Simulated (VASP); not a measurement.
Crystal: GePd.

```
CELL_PARAMETERS angstrom
3.17167 0.00000 0.00000
0.00000 3.17167 0.00000
0.00000 0.00000 3.17167
ATOMIC_POSITIONS crystal
Ge 0.00000 0.00000 0.00000
Pd 0.50000 0.50000 0.50000
```

Base run:

* Program: VASP 6.6.1
* Functional: r2SCAN
* Potentials or basis: VASP PAW PBE potentials, release 64 (Ge_d, Pd)
* Cutoff: 550 eV
* k mesh: 8 × 8 × 8
* Occupations: fermi-dirac, width 0.05 eV
* Spin: no spin polarisation
* Hubbard terms: Pd d U = 8.0 eV

Its results: band gap on the k mesh zero (bands 12 and 13 overlap by 4.92 eV); pressure -11.3 GPa.

The run is repeated on the same cell with these changes: hubbard terms from Pd d U = 8.0 eV to Pd d U = 5.0 eV. What comes out?

Band gap on the k mesh zero (bands 12 and 13 overlap by 4.37 eV); pressure -7.8 GPa.

Caveats: the cell stands under tension; the PAW data sets were made with another functional, which shifts forces and pressure a little; U without spin polarisation on a metal has little footing; the U is typed as a test and isn't derived for this compound.

Of two timed runs behind this (r2SCAN+U single point; inputs of 2 atoms), the shorter needed 66 s of wall time and the longer 1.8 min, on one MPI rank of AMD EPYC (Zen 3) or Intel Xeon 8481C. Launch command: `mpirun -np 1 vasp_std > vasp.out`. The hosts were shared with other jobs.
